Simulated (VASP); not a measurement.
# Mg (Fd-3m) in VASP: further runs

The runs below take Mg through single point, relaxation of cell and atoms, with LDA.

All numbers are computed with VASP 6.6.1; they aren't measurements. Logs are shortened: lines on timing, memory, paths and dates and some standing lists are left out, and cuts for length are marked.

**1. The cell of the first run**

Symmetry: Fd-3m, No. 227, cubic system. The conventional cell has a = 6.697 Å, b = 6.697 Å, c = 6.697 Å, α = 90.00°, β = 90.00°, γ = 90.00°. Mg (site symmetry -43m) has 4 Mg at 2.90 Å within 3.8 Å.

This isn't the form of Mg at room conditions, which is hcp.

**2. Single point, LDA (37.54 Å³/atom)**

The input, INCAR:

```
SYSTEM = Mg
PREC = Accurate ; ENCUT = 520
EDIFF = 1E-6 ; ISMEAR = -1
SIGMA = 0.08 ; LREAL = .False.
LASPH = .True. ; NELM = 100
ALGO = Normal ; ISIF = 2
LWAVE = .False. ; LCHARG = .False.
GGA = CA ; NBANDS = 9
```

The input, KPOINTS:

```
Automatic mesh
0
Gamma
  12 12 12
  0 0 0
```

The input, POSCAR:

```
Mg
1.0
    0.0000000000      3.3484686747      3.3484686747
    3.3484686747      0.0000000000      3.3484686747
    3.3484686747      3.3484686747      0.0000000000
Mg
2
Direct
   -0.1250000000     -0.1250000000     -0.1250000000
    0.1250000000      0.1250000000      0.1250000000
```

Potentials or basis: VASP PAW LDA potentials, release 64 (Mg).

Command:

```bash
> cat potpaw_LDA.64/Mg/POTCAR > POTCAR
> mpirun -np 1 vasp_std > vasp.out
```

OUTCAR:

```text
SYSTEM = Mg
   PREC = Accurate
   ENCUT = 520
   EDIFF = 1E-6
   ISMEAR = -1
   LREAL = .False.
   LASPH = .True.
   NELM = 100
   ISIF = 2
   GGA = CA

 ion  position               nearest neighbor table
   1  0.875  0.875  0.875-   2 2.90   2 2.90   2 2.90   2 2.90
   2  0.125  0.125  0.125-   1 2.90   1 2.90   1 2.90   1 2.90

  LATTYP: Found a face centered cubic cell.
 ALAT       =     6.6969373494

  Lattice vectors:

 A1 = (   0.0000000000,   3.3484686747,   3.3484686747)
 A2 = (   3.3484686747,   0.0000000000,   3.3484686747)
 A3 = (   3.3484686747,   3.3484686747,   0.0000000000)

Analysis of symmetry for initial positions (statically):
=====================================================================
 Subroutine PRICEL returns:
 Original cell was already a primitive cell.

 Routine SETGRP: Setting up the symmetry group for a
 face centered cubic supercell.

 Subroutine GETGRP returns: Found 48 space group operations
 (whereof 12 operations were pure point group operations)
 out of a pool of 48 trial point group operations.

The static configuration has the point symmetry D_3d.
 The point group associated with its full space group is O_h .

Analysis of symmetry for dynamics (positions and initial velocities):
=====================================================================
 Subroutine PRICEL returns:
 Original cell was already a primitive cell.

 Routine SETGRP: Setting up the symmetry group for a
 face centered cubic supercell.

 Subroutine GETGRP returns: Found 48 space group operations
 (whereof 12 operations were pure point group operations)
 out of a pool of 48 trial point group operations.

The dynamic configuration has the point symmetry D_3d.
 The point group associated with its full space group is O_h .

 Subroutine INISYM returns: Found 48 space group operations
 (whereof 12 operations are pure point group operations),
 and found     1 'primitive' translations

----------------------------------------------------------------------------------------

                                     Primitive cell

  volume of cell :      75.0877

  direct lattice vectors                    reciprocal lattice vectors
     0.000000000  3.348468675  3.348468675    -0.149321988  0.149321988  0.149321988
     3.348468675  0.000000000  3.348468675     0.149321988 -0.149321988  0.149321988
     3.348468675  3.348468675  0.000000000     0.149321988  0.149321988 -0.149321988

[... 74 lines left out ...]
   PREC   = accura    normal or accurate (medium, high low for compatibility)
   ISTART =      0    job   : 0-new  1-cont  2-samecut
   ICHARG =      2    charge: 1-file 2-atom 10-const
   ISPIN  =      1    spin polarized calculation?
   LNONCOLLINEAR =      F non collinear calculations
   LSORBIT =      F    spin-orbit coupling
   LASPH  =      T    aspherical Exc in radial PAW
   ENCUT  =  520.0 eV  38.22 Ry    6.18 a.u.   8.80  8.80  8.80*2*pi/ulx,y,z
   NELM   =    100;   NELMIN=  2; NELMDL= -5     # of ELM steps
   EDIFF  = 0.1E-05   stopping-criterion for ELM
   LREAL  =      F    real-space projection
[... 7 lines left out ...]
   TEBEG  =    0.0;   TEEND  =   0.0 temperature during run
   PSTRESS=    0.0 pullay stress
   NELECT =       4.0000    total number of electrons
   NUPDOWN=      -1.0000    fix difference up-down
   EMIN   =  10.00;   EMAX   =-10.00  energy-range for DOS
   EFERMI =   0.00;   METHOD = LEGACY
   ISMEAR =    -1;   SIGMA  =   0.08  broadening in eV -4-tet -1-fermi 0-gaus
   EFERMI_NEDOS =   21; number of points for ismear=-14 and -15
   IALGO  =     38    algorithm
   IMIX   =      4    mixing-type and parameters
     AMIX     =   0.40;   BMIX     =  1.00
     AMIX_MAG =   1.60;   BMIX_MAG =  1.00
  volume/ion in A,a.u.               =      37.54       253.36
  Fermi-wavevector in a.u.,A,eV,Ry     =   0.615988  1.164048  5.162603  0.379441
  Thomas-Fermi vector in A             =   1.673554
   LORBIT       =      0    0 simple, 1 ext, 2 COOP (PROOUT), +10 PAW based schemes
   GGA     = CA    functional components
   LHFCALC =     F    Hartree Fock is set to
   AEXX    =    0.0000 exact exchange contribution
   IVDW    =     0    specifies the selected vdW correction
   LEPSILON=     F    determine dielectric tensor
   LRPA    =     F    only Hartree local field effects (RPA)
 non-spin polarized calculation
  energy-cutoff  :      520.00
  volume of cell :       75.09
 maximum number of plane-waves:      2085
   NGX = 17   NGY = 17   NGZ = 17

 number of electron       4.0000000 magnetization

 Free energy of the ion-electron system (eV)
  ---------------------------------------------------
  ext. energy  EPLUGINS =         0.00000000
  ---------------------------------------------------
  free energy    TOTEN  =        -1.97117094 eV

  energy without entropy =       -1.94095436  energy(sigma->0) =       -1.95606265

 E-fermi :   0.1907     XC(G=0):  -7.0233

 val. band max:        0.1648373008   @ k =  -0.3333   0.3333   0.1667
 cond. band min:       0.1910502351   @ k =   0.3333   0.3333   0.0000
 fundamental gap:      0.0262129343
 Fermi energy:         0.1906779099

 k-point     1 :       0.0000    0.0000    0.0000
  band No.  band energies     occupation
      1      -4.9582      2.00000
      2       3.5242      0.00000
      3       3.5242      0.00000
      4       3.5242      0.00000
      5       4.5949      0.00000
      6       4.5949      0.00000
      7       4.5949      0.00000
      8       6.3251      0.00000
      9       7.2284      0.00000
[... 265 lines left out ...]
 k-point    24 :      -0.4167    0.1667    0.0000
  band No.  band energies     occupation
      1      -2.9327      2.00000
      2      -1.5661      2.00000
      3       1.1049      0.00002
      4       2.2306      0.00000
      5       3.9403      0.00000
      6       5.5464      0.00000
      7       5.7540      0.00000
      8       8.0863      0.00000
      9       8.2867      0.00000

 [... further k-points ...]
[... 5 lines left out ...]
  --------------------------------------------------------------------------------------
  -------------------------------------------------------------------------------------
  Total       -0.0360905     -0.0360905     -0.0360905     -0.0000000     -0.0000000      0.0000000
  in kB       -0.7700785     -0.7700785     -0.7700785     -0.0000000     -0.0000000      0.0000000
  external PRESSURE =      -0.7700785 kB  Pullay stress =       0.0000000 kB

 VOLUME and BASIS-vectors are now :
 -----------------------------------------------------------------------------
  energy-cutoff  :      520.00
  volume of cell :       75.09
      direct lattice vectors                 reciprocal lattice vectors
     0.000000000  3.348468675  3.348468675    -0.149321988  0.149321988  0.149321988
     3.348468675  0.000000000  3.348468675     0.149321988 -0.149321988  0.149321988
     3.348468675  3.348468675  0.000000000     0.149321988  0.149321988 -0.149321988

 POSITION                                       TOTAL-FORCE (eV/Angst)
 -----------------------------------------------------------------------------------
      5.85982      5.85982      5.85982        -0.000000     -0.000000     -0.000000
      0.83712      0.83712      0.83712         0.000000      0.000000      0.000000
 -----------------------------------------------------------------------------------
    total drift:                               -0.000000      0.000000      0.000000

  FREE ENERGIE OF THE ION-ELECTRON SYSTEM (eV)
  ---------------------------------------------------
  free  energy   TOTEN  =        -1.9711709377 eV

  energy  without entropy=       -1.9409543640  energy(sigma->0) =       -1.95606265
```

Run time: 22 s. Hardware: 1 thread of Intel Xeon 8481C, shared host; peak memory 0.19 GiB.

What came out:

| Quantity | Value |
| --- | --- |
| Free energy | -1.9712 eV |
| Pressure | -0.1 GPa |
| Band gap on the k mesh | zero (bands 2 and 3 overlap by 3.85 eV) |

Levels at points of the mesh, in eV from the Fermi level:
```csv
k point,band 1,band 2,band 3,band 4,band 5
"(0.00, 0.00, 0.00)",-5.15,3.33,3.33,3.33,4.40
"(0.50, 0.00, 0.00)",-3.31,-2.00,2.44,2.44,4.04
"(0.50, 0.50, 0.00)",-2.10,-2.10,1.01,1.01,2.49
```

**3. Relaxation of cell and atoms, LDA**

This run uses another cell than the first one, of 27.01 Å³/atom.

The input, INCAR:

```
ALGO = Normal
EDIFF = 1E-6
EDIFFG = -0.005
ENCUT = 600
GGA = CA
IBRION = 2
ISIF = 3
ISMEAR = -1
LASPH = True
LCHARG = False
LREAL = False
LWAVE = False
NELM = 80
NSW = 60
PREC = Accurate
SIGMA = 0.08
```

The input, KPOINTS:

```
k-points
0
Gamma
  12 12 12
```

The input, POSCAR:

```
Mg
1.0
    0.0000000000      3.0002777521      3.0002777521
    3.0002777521      0.0000000000      3.0002777521
    3.0002777521      3.0002777521      0.0000000000
Mg
2
Direct
   -0.1250000000     -0.1250000000     -0.1250000000
    0.1250000000      0.1250000000      0.1250000000
```

Potentials or basis: VASP PAW LDA potentials, release 64 (Mg).

Command:

```bash
> cat potpaw_LDA.64/Mg/POTCAR > POTCAR
> mpirun -np 1 vasp_std > vasp.out
```

Wall time 47 s (1 thread of Intel Xeon 8481C, shared host); peak memory 0.2 GiB.

It converged, with:

```
Free energy                           : -1.9712 eV
Relaxed volume                        : 37.33 Å³/atom
Relaxed cell                          : a = 4.726 Å, b = 4.726 Å, c = 4.726 Å, α = 60.00°, β = 60.00°, γ = 60.00°
Space group after relaxing (to 0.1 Å) : Fd-3m (No. 227)
Energy gained by relaxing             : 192.0 meV/atom
Ionic steps                           : 5
Pressure after relaxing               : 0.0 GPa
Band gap on the k mesh                : zero (bands 2 and 3 overlap by 3.87 eV)
```

The path:
```csv
step,energy change (eV),largest force (eV/Å),pressure (GPa),volume (Å³)
1,0.0000,0.0000,7.79,54.01
2,-0.3211,0.0000,2.34,64.94
3,-0.3792,0.0000,0.55,71.71
4,-0.3840,0.0000,0.07,74.21
5,-0.3841,0.0000,0.00,74.66
```

Final structure:
```cif
data_structure
_symmetry_space_group_name_H-M 'P 1'
_symmetry_Int_Tables_number 1
_cell_length_a 4.7263
_cell_length_b 4.7263
_cell_length_c 4.7263
_cell_angle_alpha 60.000
_cell_angle_beta 60.000
_cell_angle_gamma 60.000
_cell_volume 74.66
loop_
_atom_site_label
_atom_site_type_symbol
_atom_site_fract_x
_atom_site_fract_y
_atom_site_fract_z
_atom_site_occupancy
Mg1 Mg 0.87500 0.87500 0.87500 1
Mg2 Mg 0.12500 0.12500 0.12500 1
```

Levels at points of the mesh, in eV from the Fermi level:
```csv
k point,band 1,band 2,band 3,band 4,band 5,band 6
"(0.00, 0.00, 0.00)",-5.17,3.35,3.35,3.35,4.42,4.42
"(0.50, 0.00, 0.00)",-3.31,-2.01,2.45,2.45,4.06,4.50
"(0.50, 0.50, 0.00)",-2.10,-2.10,1.01,1.01,2.50,2.50
```

Caveat: the volume moved by over 15 % at a fixed basis, so the end points are rough.

**4. Single point, LDA**

This run uses another cell than the first one, of 24.40 Å³/atom.

The input, INCAR:

```
ALGO = Normal
EDIFF = 1E-6
ENCUT = 520
ISIF = 2
ISMEAR = -1
LASPH = T
LCHARG = F
LREAL = F
LWAVE = F
NBANDS = 9
NELM = 80
PREC = Accurate
SIGMA = 0.08
```

The input, KPOINTS:

```
k-points
0
Gamma
  15 15 15
```

The input, POSCAR:

```
Mg
1.0
    0.0000000000      2.9005745090      2.9005745090
    2.9005745090      0.0000000000      2.9005745090
    2.9005745090      2.9005745090      0.0000000000
Mg
2
Direct
   -0.1250000000     -0.1250000000     -0.1250000000
    0.1250000000      0.1250000000      0.1250000000
```

Command:

```bash
> cat potpaw_LDA.64/Mg/POTCAR > POTCAR
> mpirun -np 1 vasp_std > vasp.out
```

Run time: 29 s. Hardware: 1 thread of Intel Xeon Platinum 8259CL at 2.50GHz (Skylake/Cascade Lake), shared host; peak memory 0.18 GiB.

Results (log left out):

```yaml
Free_energy: -1.2664 eV
Pressure: 12.4 GPa
Band_gap_on_the_k_mesh: zero (bands 2 and 3 overlap by 5.70 eV)
```

Levels at points of the mesh, in eV from the Fermi level:
| k point | band 1 | band 2 | band 3 | band 4 | band 5 | band 6 |
| --- | --- | --- | --- | --- | --- | --- |
| (0.00, 0.00, 0.00) | -6.63 | 4.57 | 4.57 | 4.57 | 5.51 | 5.51 |

Caveat: the cell stands under pressure.

**5. Overview**

```tsv
task	cell	k mesh	cutoff (eV)	gap on the mesh (eV)	pressure (GPa)
single point	a = 4.735 Å, angles 60.0°, 2 atoms	12 × 12 × 12	520	none	-0.1
relaxation of cell and atoms	relaxed from a = 4.243 Å, angles 60.0°, 2 atoms	12 × 12 × 12	600	none	0.0
single point	a = 4.102 Å, angles 60.0°, 2 atoms	15 × 15 × 15	520	none	12.4
```

Alike in all rows: level LDA; potentials or basis VASP PAW LDA potentials, release 64 (Mg); no spin polarisation; smearing fermi-dirac 0.08 eV.

Caveats: the volume moved by over 15 % at a fixed basis, so the end points are rough (at least some runs); the cell stands under pressure (at least some runs).

Total energies depend on the potentials used, so only differences within one code and one set of settings carry meaning.

The gap in the log of VASP goes by the Fermi energy; the results here count the filled bands.